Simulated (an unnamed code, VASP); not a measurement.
**One calculation of Zr, two programs**

File INCAR:

```
SYSTEM = Zr
PREC = Accurate ; ENCUT = 520
EDIFF = 1E-6 ; ISMEAR = -1
SIGMA = 0.05 ; LREAL = .FALSE.
LASPH = .TRUE. ; NELM = 150
ALGO = Normal ; ISIF = 2
LWAVE = .FALSE. ; LCHARG = .TRUE.
ISPIN = 2 ; MAGMOM = 1 1
LORBIT = 11 ; LMAXMIX = 4
GGA = PE ; LELF = .TRUE.
LVHAR = .TRUE. ; NBANDS = 23
```

The input KPOINTS:

```
regular mesh
0
G
  18 18 10
  0 0 0
```

File POSCAR:

```
Zr
1.0
    3.2340547919      0.0000000000      0.0000000000
   -1.6170273959      2.8007736070      0.0000000000
    0.0000000000      0.0000000000      5.1622106425
Zr
2
Direct
    0.3333333333      0.6666666667      0.2500000000
    0.6666666667      0.3333333333      0.7500000000
```

Input for the unnamed code:

```yaml
crystal:
  lattice:
    - [3.2340547921, 0.0, 0.0]
    - [-1.617027396, 2.8007736072, 0.0]
    - [0.0, 0.0, 5.1622106426]
  atoms:
    - { symbol: Zr, position: [0.3333333333, 0.6666666667, 0.25], spin: 1.0 }
    - { symbol: Zr, position: [0.6666666667, 0.3333333333, 0.75], spin: 1.0 }
hamiltonian:
  xc: pbe
  pseudopotentials:
    kind: paw
    paw:
      Zr: "pseudopotentials/Zr.paw"
basis:
  ecutwfc: 420
  fft_grid_basis: typed
kpoints:
  mp_grid: { grid: [18, 18, 10], shift: [0, 0, 0] }
magnetization:
  spin_polarized: true
scf:
  occupations: { method: fermi_dirac, width: 0.05 }
```

Alike in both runs: task single point; functional PBE; k mesh 18 × 18 × 10; occupations fermi-dirac, width 0.05 eV; collinear spin.

|  | VASP | unnamed code |
| --- | --- | --- |
| version | VASP 6.6.1 | unnamed code |
| potentials or method | VASP PAW PBE potentials, release 64 (Zr_sv) | plane waves (420 eV) with PAW, scalar-relativistic |
| plane-wave cutoff (eV) | 520 | 420 |
| valence electrons in the cell | 24 | 24 |

```tsv
	VASP	unnamed code	unnamed code less VASP
net moment per atom (μB)	0.00	0.00	0.000
```

The unnamed code's warnings: seeded moment not kept.
